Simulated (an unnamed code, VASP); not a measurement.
# C in VASP and in the unnamed code

```xyz
15
Lattice="3.5715 0.0000 -3.5715 0.0000 3.5715 -3.5715 3.5715 3.5715 0.0000" Properties=species:S:1:pos:R:3 pbc="T T T"
C     1.7858    1.7858   -1.7858
C     3.5715    5.3573   -3.5715
C     1.7858    3.5715   -3.5715
C     5.3573    3.5715   -3.5715
C     3.5715    1.7858   -3.5715
C     5.3573    5.3573   -5.3573
C     3.5715    3.5715   -5.3573
C     0.8929    0.8929   -0.8929
C     2.6787    2.6787   -0.8929
C     0.8929    2.6787   -2.6787
C     3.2278    3.9153   -2.7725
C     2.6787    0.8929   -2.6787
C     4.4644    2.6787   -2.6787
C     2.6787    2.6787   -4.4644
C     4.4644    4.4644   -4.4644
```

Change from the starting cell: C vacancy; atom 11 moved 0.375 of the way to it and -0.525 Å across, host rigid.

Alike in both runs: task single point; functional PBE; k mesh 6 × 6 × 6; occupations gaussian, width 0.05 eV; no spin polarisation.

|  | VASP | unnamed code |
| --- | --- | --- |
| version | VASP 6.6.1 | unnamed code |
| potentials or method | VASP PAW PBE potentials, release 64 (C) | scalar-relativistic, plane waves, PAW |
| plane-wave cutoff (eV) | 520 | 420 |
| valence electrons in the cell | 60 | 60 |

```csv
,VASP,unnamed code,unnamed code less VASP
gap on the k mesh at the Fermi level (eV),none,none,-
pressure (GPa),-5.6,-6.5,-0.88
"traceless stress, the component that is largest in VASP (GPa)",16.73,16.75,+0.026
rms of the force components (eV/Å),1.696,1.701,+0.0055
```

Atom by atom the forces differ by 0.009 eV/Å (rms over components). A gap of «none» marks a metal or a gap that the smearing closes.

Run times:

|  | VASP | unnamed code |
| --- | --- | --- |
| wall time | not given | 5.6 s |
| run on | 1 core | 4 threads |
| processor | Intel Xeon 8259CL | Intel Xeon Platinum 8488C (Sapphire Rapids) |
| launch command | `mpirun -np 1 vasp_std > vasp.out` | `dft run input.yaml --threads 4 --pin off --max-ram 8192MiB --backend cpu --events-out ev --progress --plain --runs-dir out` |

Each time is that of a single run on a host shared with other jobs, which can slow it. A run may also have computed things that aren't shown. The unnamed code was a development build.
